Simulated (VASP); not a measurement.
The system is SiRu (rocksalt type).

```
Ru Si
1.0
     0.00000    2.45911    2.45911
     2.45911    0.00000    2.45911
     2.45911    2.45911    0.00000
Ru Si
1 1
Direct
  0.00000 0.00000 0.00000
  0.50000 0.50000 0.50000
```

Base run:

| Item | Value |
| --- | --- |
| Program | VASP 6.6.1 |
| Functional | PBE |
| Potentials or basis | VASP PAW PBE potentials, release 64 (Ru_pv, Si) |
| Cutoff | 500 eV |
| k mesh | 12 × 12 × 12 |
| Occupations | fermi-dirac, width 0.08 eV |
| Spin | no spin polarisation |

Its results: band gap on the k mesh zero (bands 9 and 10 overlap by 0.30 eV); pressure -3.4 GPa.

Q: The run is repeated on the same cell with these changes: cutoff from 500 eV to 400 eV; further incar settings from ALGO = Normal; EDIFF = 1e-06; NBANDS = 16 to ALGO = Normal; EDIFF = 1e-08; NBANDS = 16. What comes out?

A: Band gap on the k mesh zero (bands 9 and 10 overlap by 0.30 eV); pressure -3.9 GPa.

Caveats: the cell stands under tension.

Timing: of two timed runs behind this (inputs of 2 atoms), the shorter took 20 s of wall time and the longer 26 s, on one MPI rank of AMD EPYC 7R13 (Zen 3). Of these: PBE single point, 26 s. Launch command: `mpirun -np 1 vasp_std > vasp.out`. The hosts were shared with other jobs, which can slow a run.
